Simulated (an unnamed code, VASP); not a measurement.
C: VASP beside the unnamed code

Contents of INCAR:

```
  PREC = Accurate
  ENCUT = 1300
  EDIFF = 1E-7
  ISMEAR = 0
  SIGMA = 0.1
  LREAL = F
  LASPH = T
  NELM = 120
  ALGO = Normal
  ISIF = 3
  LWAVE = F
  LCHARG = F
  IBRION = 2
  NSW = 70
  EDIFFG = -0.005
  GGA_COMPAT = F
  NELMIN = 4
```

The input KPOINTS:

```
Automatic mesh
0
Gamma
  21 21 6
```

Contents of POSCAR:

```
C
1.0
    2.4649740423      0.0000000000      0.0000000000
   -1.2324870212      2.1347301403      0.0000000000
    0.0000000000      0.0000000000      6.7441727653
C
4
Direct
    0.0000000000      0.0000000000      0.2500000000
    0.0000000000      0.0000000000      0.7500000000
    0.3333333333      0.6666666667      0.2500000000
    0.6666666667      0.3333333333      0.7500000000
```

Input for the unnamed code:

```yaml
crystal:
  lattice:
    - [2.4649740423, 0.0, 0.0]
    - [-1.2324870212, 2.1347301403, 0.0]
    - [0.0, 0.0, 6.7441727653]
  atoms:
    - { symbol: C, position: [0.0, 0.0, 0.25] }
    - { symbol: C, position: [0.0, 0.0, 0.75] }
    - { symbol: C, position: [0.3333333333, 0.6666666667, 0.25] }
    - { symbol: C, position: [0.6666666667, 0.3333333333, 0.75] }
basis:
  ecutwfc: 420
kpoints:
  mp_grid: { grid: [21, 21, 6] }
hamiltonian:
  xc: lda
scf:
  occupations: { method: gaussian, width: 0.1 }
output:
  forces: true
  stress: true
  eigenvalues: true
relax:
  adjacent_minimum: "off"
  f_tol: 0.005
  max_steps: 50
  cell: { stress_tol: 0.05 }
```

Alike in both runs: task relaxation of cell and atoms; functional LDA; k mesh 21 × 21 × 6; occupations gaussian, width 0.1 eV; no spin polarisation.

|  | VASP | unnamed code |
| --- | --- | --- |
| version | VASP 6.6.1 | unnamed code |
| potentials or method | VASP PAW LDA potentials, release 64 (C_h) | scalar-relativistic, plane waves, PAW |
| plane-wave cutoff (eV) | 1300 | 420 |
| valence electrons in the cell | 16 | 16 |

The unnamed code gave:

| Item | Value |
| --- | --- |
| gap on the k mesh at the Fermi level, each at its own relaxed structure (eV) | none |
| relaxed volume (Å³/atom) | 8.61 |
| relaxed length of the cell vector where the two differ most in proportion (Å) | 6.652 |

Problem. Which values does VASP return?

Solution. gap on the k mesh at the Fermi level, each at its own relaxed structure (eV): none; relaxed volume (Å³/atom): 8.57; relaxed length of the cell vector where the two differ most in proportion (Å): 6.612.

LDA's correlation is that of Perdew and Zunger in VASP and of Perdew and Wang (1992) in the unnamed code. A gap of «none» marks a metal or a gap that the smearing closes.

Time and hardware:

|  | VASP | unnamed code |
| --- | --- | --- |
| wall time | not given | 79 s |
| run on | 1 core | 1 thread |
| processor | Intel Xeon Platinum 8259CL (Skylake/Cascade Lake) | AMD EPYC (Zen 3) |
| launch command | `mpirun -np 1 vasp_std > vasp.out` | `dft run input.yaml --threads 1 --pin off --max-ram 2560MiB --backend cpu --events-out ev --progress --plain --runs-dir out` |

Each run was timed once on a shared host, so it is rough. The unnamed code's time covers its whole relaxation, of 9 steps. The unnamed code was a development build.
